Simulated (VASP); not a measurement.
A run of VASP 6.6.1:

The input INCAR:

```
SYSTEM = Zr
PREC = Accurate
ENCUT = 400
EDIFF = 1E-6
ISMEAR = 1
SIGMA = 0.1
LREAL = .FALSE.
LASPH = .TRUE.
NELM = 120
ALGO = Normal
ISIF = 2
LWAVE = .FALSE.
LCHARG = .FALSE.
LDIPOL = .TRUE.
IDIPOL = 3
DIPOL = 0.5 0.5 0.382
GGA = CA
NBANDS = 25
GGA_COMPAT = .FALSE.
NELMDL = -8
```

File KPOINTS:

```
Automatic mesh
0
G
  12 12 1
  0 0 0
```

Contents of POSCAR:

```
Zr
1.0
    3.1200735913      0.0000000000      0.0000000000
   -1.5600367957      2.7020629918      0.0000000000
    0.0000000000      0.0000000000     24.8740814697
Zr
3
Direct
    0.3333333333      0.6666666667      0.2814174268
    0.6666666667      0.3333333333      0.3799703104
    0.3333333333      0.6666666667      0.4847665608
```

Potentials or basis: VASP PAW LDA potentials, release 64 (Zr_sv).

Run with:

```bash
$ cat potpaw_LDA.64/Zr_sv/POTCAR > POTCAR
$ mpirun -np 1 vasp_std > vasp.out
```

Hardware: 1 thread of Intel Xeon 8481C (shared host).

How long does it take, and how much memory?

It took 2.5 min on 1 thread of Intel Xeon 8481C, with other jobs on the host, peak memory 0.21 GiB. Counts: scf iterations 29, k points 19.
